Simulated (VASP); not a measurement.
# FeRu (P-6m2) in VASP: further runs

The runs below take FeRu through single point, with LDA+U, LDA.

Program: VASP 6.6.1. These are calculated values, not measurements. Logs are shortened: lines on timing, memory, paths and dates and some standing lists are left out, and cuts for length are marked.

## Step 1: The cell of the first run

Symmetry: P-6m2, No. 187, hexagonal system. Conventional cell: a = 2.643 Å, b = 2.643 Å, c = 4.070 Å, α = 90.00°, β = 90.00°, γ = 120.00°. Fe (site symmetry -6m2) has 6 Ru at 2.54 Å and 6 Fe at 2.64 Å within 3.4 Å. Ru (site symmetry -6m2) has 6 Fe at 2.54 Å and 6 Ru at 2.64 Å within 3.4 Å.

## Step 2: Single point, LDA+U

The input, INCAR:

```
SYSTEM = FeRu
ALGO = Normal
EDIFF = 1E-6
ENCUT = 690
GGA = CA
GGA_COMPAT = .FALSE.
ISIF = 2
ISMEAR = -1
LASPH = .TRUE.
LCHARG = .TRUE.
LDAU = .TRUE.
LDAUJ = 0 0
LDAUL = 2 -1
LDAUPRINT = 1
LDAUTYPE = 2
LDAUU = 6 0
LELF = .TRUE.
LMAXMIX = 4
LREAL = .FALSE.
LVHAR = .TRUE.
LWAVE = .FALSE.
NBANDS = 23
NELM = 200
PREC = Accurate
SIGMA = 0.05
```

The input, KPOINTS:

```
k-points
0
G
  12 12 7
  0 0 0
```

The input, POSCAR:

```
FeRu
1.0
    2.6428014205      0.0000000000      0.0000000000
   -1.3214007102      2.2887331673      0.0000000000
    0.0000000000      0.0000000000      4.0702270000
Fe Ru
1 1
Direct
    0.0000000000      0.0000000000      0.5000000000
    0.6666666667      0.3333333333      0.0000000000
```

Potentials or basis: VASP PAW LDA potentials, release 64 (Fe_sv, Ru_sv).

Run with:

```
$ cat potpaw_LDA.64/Fe_sv/POTCAR potpaw_LDA.64/Ru_sv/POTCAR > POTCAR
$ mpirun -np 1 vasp_std > vasp.out
```

OUTCAR:

```text
SYSTEM = FeRu
   EDIFF = 1E-6
   ENCUT = 690
   GGA = CA
   ISIF = 2
   ISMEAR = -1
   LASPH = .TRUE.
   LREAL = .FALSE.
   NELM = 200
   PREC = Accurate

 ion  position               nearest neighbor table
   1  0.000  0.000  0.500-   2 2.54   2 2.54   2 2.54   2 2.54   2 2.54   2 2.54
   2  0.667  0.333  0.000-   1 2.54   1 2.54   1 2.54   1 2.54   1 2.54   1 2.54

  LATTYP: Found a hexagonal cell.
 ALAT       =     2.6428014205
 C/A-ratio  =     1.5401183640

  Lattice vectors:

 A1 = (   2.6428014205,   0.0000000000,   0.0000000000)
 A2 = (  -1.3214007102,   2.2887331673,   0.0000000000)
 A3 = (   0.0000000000,   0.0000000000,   4.0702270000)

Analysis of symmetry for initial positions (statically):
=====================================================================
 Subroutine PRICEL returns:
 Original cell was already a primitive cell.

 Routine SETGRP: Setting up the symmetry group for a
 hexagonal supercell.

 Subroutine GETGRP returns: Found 12 space group operations
 (whereof 12 operations were pure point group operations)
 out of a pool of 24 trial point group operations.

The static configuration has the point symmetry D_3h.

Analysis of symmetry for dynamics (positions and initial velocities):
=====================================================================
 Subroutine PRICEL returns:
 Original cell was already a primitive cell.

 Routine SETGRP: Setting up the symmetry group for a
 hexagonal supercell.

 Subroutine GETGRP returns: Found 12 space group operations
 (whereof 12 operations were pure point group operations)
 out of a pool of 24 trial point group operations.

The dynamic configuration has the point symmetry D_3h.

 Subroutine INISYM returns: Found 12 space group operations
 (whereof 12 operations are pure point group operations),
 and found     1 'primitive' translations

----------------------------------------------------------------------------------------

                                     Primitive cell

  volume of cell :      24.6194

  direct lattice vectors                    reciprocal lattice vectors
     2.642801421  0.000000000  0.000000000     0.378386356  0.218461465  0.000000000
    -1.321400710  2.288733167  0.000000000     0.000000000  0.436922929  0.000000000
     0.000000000  0.000000000  4.070227000     0.000000000  0.000000000  0.245686543

  length of vectors
     2.642801421  2.642801420  4.070227000     0.436922929  0.436922929  0.245686543

  position of ions in fractional coordinates (direct lattice)
     0.000000000  0.000000000  0.500000000
     0.666666667  0.333333333  0.000000000

  ion indices of the primitive-cell ions
   primitive index   ion index
                 1           1
                 2           2

----------------------------------------------------------------------------------------

 KPOINTS: k-points

Automatic generation of k-mesh.
 Grid dimensions read from file:
 generate k-points for:   12   12    7

 Generating k-lattice:

  Cartesian coordinates                     Fractional coordinates (reciprocal lattice)
     0.031532196  0.018205122  0.000000000     0.083333333  0.000000000  0.000000000
     0.000000000  0.036410244  0.000000000     0.000000000  0.083333333  0.000000000
     0.000000000  0.000000000  0.035098078     0.000000000  0.000000000  0.142857143

  Length of vectors
     0.036410244  0.036410244  0.035098078

  Shift w.r.t. Gamma in fractional coordinates (k-lattice)
     0.000000000  0.000000000  0.000000000

 Subroutine IBZKPT returns following result:
 ===========================================

 Found     76 irreducible k-points:

 Following reciprocal coordinates:
            Coordinates               Weight
  0.000000  0.000000  0.000000      1.000000
  0.083333 -0.000000  0.000000      6.000000
  0.166667 -0.000000  0.000000      6.000000
  0.250000 -0.000000  0.000000      6.000000
  0.333333 -0.000000  0.000000      6.000000
  0.416667 -0.000000  0.000000      6.000000
[... 16 lines left out ...]
  0.250000 -0.000000  0.142857     12.000000
  0.333333 -0.000000  0.142857     12.000000
 [... further k-points ...]
   k-points           NKPTS =     76   k-points in BZ     NKDIM =     76   number of bands    NBANDS=     23
   number of dos      NEDOS =    301   number of ions     NIONS =      2
   total plane-waves  NPLWV =  20736
   dimension x,y,z NGX =    24 NGY =   24 NGZ =   36
   dimension x,y,z NGXF=    48 NGYF=   48 NGZF=   72
   ions per type =               1   1
   NGX,Y,Z   is equivalent  to a cutoff of  15.10, 15.10, 14.70 a.u.
   NGXF,Y,Z  is equivalent  to a cutoff of  30.19, 30.19, 29.41 a.u.
 SYSTEM =  FeRu
   PREC   = accura    normal or accurate (medium, high low for compatibility)
   ISTART =      0    job   : 0-new  1-cont  2-samecut
   ICHARG =      2    charge: 1-file 2-atom 10-const
   ISPIN  =      1    spin polarized calculation?
   LNONCOLLINEAR =      F non collinear calculations
   LSORBIT =      F    spin-orbit coupling
   LASPH  =      T    aspherical Exc in radial PAW
   ENCUT  =  690.0 eV  50.71 Ry    7.12 a.u.   5.66  5.66  8.72*2*pi/ulx,y,z
   NELM   =    200;   NELMIN=  2; NELMDL= -5     # of ELM steps
   EDIFF  = 0.1E-05   stopping-criterion for ELM
   LREAL  =      F    real-space projection
   EDIFFG = 0.1E-04   stopping-criterion for IOM
   NSW    =      0    number of steps for IOM
   IBRION =     -1    ionic relax: 0-MD 1-quasi-New 2-CG
   NFREE  =      0    steps in history (QN), initial steepest desc. (CG)
   ISIF   =      2    stress and relaxation
   ISYM   =      2    0-nonsym 1-usesym 2-fastsym
   POTIM  = 0.5000    time-step for ionic-motion
   TEBEG  =    0.0;   TEEND  =   0.0 temperature during run
   PSTRESS=    0.0 pullay stress
   NELECT =      32.0000    total number of electrons
   NUPDOWN=      -1.0000    fix difference up-down
   EMIN   =  10.00;   EMAX   =-10.00  energy-range for DOS
   EFERMI =   0.00;   METHOD = LEGACY
   ISMEAR =    -1;   SIGMA  =   0.05  broadening in eV -4-tet -1-fermi 0-gaus
   EFERMI_NEDOS =   21; number of points for ismear=-14 and -15
   IALGO  =     38    algorithm
   IMIX   =      4    mixing-type and parameters
     AMIX     =   0.40;   BMIX     =  1.00
     AMIX_MAG =   1.60;   BMIX_MAG =  1.00
  volume/ion in A,a.u.               =      12.31        83.07
  Fermi-wavevector in a.u.,A,eV,Ry     =   1.786619  3.376221 43.429918  3.192009
  Thomas-Fermi vector in A             =   2.850164
   LORBIT       =      0    0 simple, 1 ext, 2 COOP (PROOUT), +10 PAW based schemes
 LDA+U is selected, type is set to LDAUTYPE =  2
   angular momentum for each species LDAUL =     2   -1
   U (eV)           for each species LDAUU =   6.0  0.0
   J (eV)           for each species LDAUJ =   0.0  0.0
   GGA     = CA    functional components
   LHFCALC =     F    Hartree Fock is set to
   AEXX    =    0.0000 exact exchange contribution
   IVDW    =     0    specifies the selected vdW correction
   LEPSILON=     F    determine dielectric tensor
   LRPA    =     F    only Hartree local field effects (RPA)
 non-spin polarized calculation
  energy-cutoff  :      690.00
  volume of cell :       24.62
 maximum number of plane-waves:      1031
 NGX is ok and might be reduce to    24
   NGX = 11   NGY = 11   NGZ = 17

atom =   1  type =  1  l = 2

 onsite density matrix

spin component  1

  0.5598  0.0000 -0.0000  0.0000  0.0000
  0.0000  0.6136  0.0000  0.0000 -0.0000
 -0.0000  0.0000  0.4615 -0.0000 -0.0000
  0.0000  0.0000 -0.0000  0.6136 -0.0000
  0.0000 -0.0000 -0.0000 -0.0000  0.5598

spin component  2

  0.5598  0.0000 -0.0000  0.0000  0.0000
  0.0000  0.6136  0.0000  0.0000 -0.0000
 -0.0000  0.0000  0.4615 -0.0000 -0.0000
  0.0000  0.0000 -0.0000  0.6136 -0.0000
  0.0000 -0.0000 -0.0000 -0.0000  0.5598

 occupancies and eigenvectors

  o =  0.4615  v =  0.0000  0.0000  1.0000  0.0000  0.0000  0.0000  0.0000  0.0000  0.0000  0.0000      0.0000  0.0000  0.0000  0.0000  0.0000  0.0000  0.0000  0.0000  0.0000  0.0000
  o =  0.4615  v =  0.0000  0.0000  0.0000  0.0000  0.0000  0.0000  0.0000  1.0000  0.0000  0.0000      0.0000  0.0000  0.0000  0.0000  0.0000  0.0000  0.0000  0.0000  0.0000  0.0000
  o =  0.5598  v =  0.6788 -0.0000 -0.0000  0.0000  0.7343  0.0000  0.0000  0.0000  0.0000  0.0000      0.0000  0.0000  0.0000  0.0000  0.0000  0.0000  0.0000  0.0000  0.0000  0.0000
  o =  0.5598  v =  0.0000  0.0000  0.0000  0.0000  0.0000  0.6788 -0.0000 -0.0000  0.0000  0.7343      0.0000  0.0000  0.0000  0.0000  0.0000  0.0000  0.0000  0.0000  0.0000  0.0000
  o =  0.5598  v =  0.0000  0.0000  0.0000  0.0000  0.0000 -0.7343 -0.0000  0.0000  0.0000  0.6788      0.0000  0.0000  0.0000  0.0000  0.0000  0.0000  0.0000  0.0000  0.0000  0.0000
  o =  0.5598  v = -0.7343 -0.0000  0.0000  0.0000  0.6788  0.0000  0.0000  0.0000  0.0000  0.0000      0.0000  0.0000  0.0000  0.0000  0.0000  0.0000  0.0000  0.0000  0.0000  0.0000
  o =  0.6136  v =  0.0000  0.7770 -0.0000 -0.6295  0.0000  0.0000  0.0000  0.0000  0.0000  0.0000      0.0000  0.0000  0.0000  0.0000  0.0000  0.0000  0.0000  0.0000  0.0000  0.0000
  o =  0.6136  v =  0.0000  0.0000  0.0000  0.0000  0.0000  0.0000  0.7770 -0.0000 -0.6295  0.0000      0.0000  0.0000  0.0000  0.0000  0.0000  0.0000  0.0000  0.0000  0.0000  0.0000
  o =  0.6136  v =  0.0000  0.0000  0.0000  0.0000  0.0000  0.0000  0.6295 -0.0000  0.7770  0.0000      0.0000  0.0000  0.0000  0.0000  0.0000  0.0000  0.0000  0.0000  0.0000  0.0000
  o =  0.6136  v =  0.0000  0.6295 -0.0000  0.7770  0.0000  0.0000  0.0000  0.0000  0.0000  0.0000      0.0000  0.0000  0.0000  0.0000  0.0000  0.0000  0.0000  0.0000  0.0000  0.0000

 number of electron      31.9999994 magnetization

 Free energy of the ion-electron system (eV)
  ---------------------------------------------------
  ext. energy  EPLUGINS =         0.00000000
  ---------------------------------------------------
  free energy    TOTEN  =       -12.53589467 eV

  energy without entropy =      -12.51576104  energy(sigma->0) =      -12.52582786

 E-fermi :  13.5974     XC(G=0): -14.4066

 val. band max:       13.5789977452   @ k =   0.0833  -0.0000   0.4286
 cond. band min:      13.6158291541   @ k =   0.2500   0.0833   0.0000
 fundamental gap:      0.0368314089
 Fermi energy:        13.5974352102

 k-point     1 :       0.0000    0.0000    0.0000
  band No.  band energies     occupation
      1     -72.0631      2.00000
      2     -59.0599      2.00000
      3     -38.8205      2.00000
      4     -38.4831      2.00000
      5     -38.4831      2.00000
      6     -29.2500      2.00000
[... 613 lines left out ...]
     22      25.5611      0.00000
     23      29.0965      0.00000

 [... further k-points ...]

------------------------ aborting loop because EDIFF is reached ----------------------------------------

  FORCE on cell =-STRESS in cart. coord.  units (eV):
  Direction    XX          YY          ZZ          XY          YZ          ZX
  --------------------------------------------------------------------------------------
  -------------------------------------------------------------------------------------
  Total       -3.0925666     -3.0925666     -3.2899828     -0.0000000      0.0000000      0.0000000
  in kB     -201.2571494   -201.2571494   -214.1045441     -0.0000000      0.0000000      0.0000000
  external PRESSURE =    -205.5396143 kB  Pullay stress =       0.0000000 kB

 VOLUME and BASIS-vectors are now :
 -----------------------------------------------------------------------------
  energy-cutoff  :      690.00
  volume of cell :       24.62
      direct lattice vectors                 reciprocal lattice vectors
     2.642801421  0.000000000  0.000000000     0.378386356  0.218461465  0.000000000
    -1.321400710  2.288733167  0.000000000     0.000000000  0.436922929  0.000000000
     0.000000000  0.000000000  4.070227000     0.000000000  0.000000000  0.245686543

 POSITION                                       TOTAL-FORCE (eV/Angst)
 -----------------------------------------------------------------------------------
      0.00000      0.00000      2.03511        -0.000000     -0.000000      0.000000
      1.32140      0.76291      0.00000         0.000000      0.000000      0.000000
 -----------------------------------------------------------------------------------
    total drift:                               -0.000000      0.000000      0.000000

  FREE ENERGIE OF THE ION-ELECTRON SYSTEM (eV)
  ---------------------------------------------------
  free  energy   TOTEN  =       -12.5358946747 eV

  energy  without entropy=      -12.5157610419  energy(sigma->0) =      -12.52582786
```

It took 33 s on 1 thread of Intel Xeon 6975P-C (Granite Rapids), shared host; peak memory 0.18 GiB.

Results:

| Property | Result |
| --- | --- |
| Free energy | -12.5359 eV |
| Pressure | -20.6 GPa |
| Band gap on the k mesh | zero (bands 16 and 17 overlap by 2.06 eV) |

Levels at points of the mesh, in eV from the Fermi level:
```
           k point  band 12  band 13  band 14  band 15  band 16  band 17  band 18  band 19  band 20  band 21
(0.00, 0.00, 0.00)    -2.39    -1.30    -1.30    -1.18    -1.10    -1.10     0.91     0.91     1.31     9.84
(0.50, 0.00, 0.00)    -2.56    -1.85    -1.60    -0.70     0.60     1.33     2.03     3.06     5.75    10.82
```

Eigenvalues of the final occupation matrices:
| site | spin | trace | eigenvalues |
| --- | --- | --- | --- |
| site 1 d | 1 | 2.81 | 0.46 0.56 0.56 0.61 0.61 |
| site 1 d | 2 | 2.81 | 0.46 0.56 0.56 0.61 0.61 |

Caveat: the cell stands under tension; the run has no spin polarisation; U without spin polarisation on a metal has little footing; the U is typed as a test and isn't derived for this compound. Spin polarisation is off, so any magnetic state and its effect on volume and gap are missing.

[end of part 1 of 2]

The gap in the log of VASP goes by the Fermi energy; the results here count the filled bands.